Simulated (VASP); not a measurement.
**WSe2: single point with PBEsol+D3(BJ)**

System: WSe2, a slab with vacuum.

```
Se W
1.0
     3.24044    0.00000    0.00000
    -1.62022    2.80630    0.00000
     0.00000    0.00000   25.28982
Se W
2 1
Direct
  0.66667 0.33333 0.54659
  0.66667 0.33333 0.68242
  0.33333 0.66667 0.61617
```

- Program: VASP 6.6.1
- Task: single point
- Functional: PBEsol
- Dispersion: D3(BJ)
- Potentials or basis: VASP PAW PBE potentials, release 64 (Se, W_sv)
- Cutoff: 400 eV
- k mesh: 12 × 12 × 1
- Occupations: gaussian, width 0.04 eV
- Spin: no spin polarisation
- Dipole correction: yes
- Further INCAR settings: ALGO = Normal; EDIFF = 1e-06; NBANDS = 20; NELMDL = -8

| Property | Result |
| --- | --- |
| Largest force | 1.175 eV/Å |
| Band gap on the k mesh | 1.51 eV (least direct gap 1.89 eV) |
| Dispersion energy per atom | -0.290 eV |

Forces in eV/Å, atoms in the order of the input:
```
Se   0.000  0.000  1.136
Se   0.000  0.000  0.039
W    0.000  0.000 -1.175
```

Levels at points of the mesh, in eV from the valence-band top:
| k point | band 10 | band 11 | band 12 | band 13 | band 14 | band 15 | band 16 | band 17 |
| --- | --- | --- | --- | --- | --- | --- | --- | --- |
| (0.00, 0.00, 0.00) | -2.14 | -0.95 | -0.95 | -0.61 | 3.04 | 3.04 | 3.30 | 3.30 |
| (0.50, 0.00, 0.00) | -2.85 | -2.35 | -1.06 | -0.67 | 2.68 | 2.82 | 3.67 | 4.41 |

Run time: 99 s on 1 thread of Intel(R) Xeon(R) Processor (Emerald Rapids), on a shared host, peak memory 0.33 GiB.

Caveat: the PAW data sets were made with another functional, which shifts forces and pressure a little; spin-orbit coupling is left out, which moves the levels of the heavy elements.
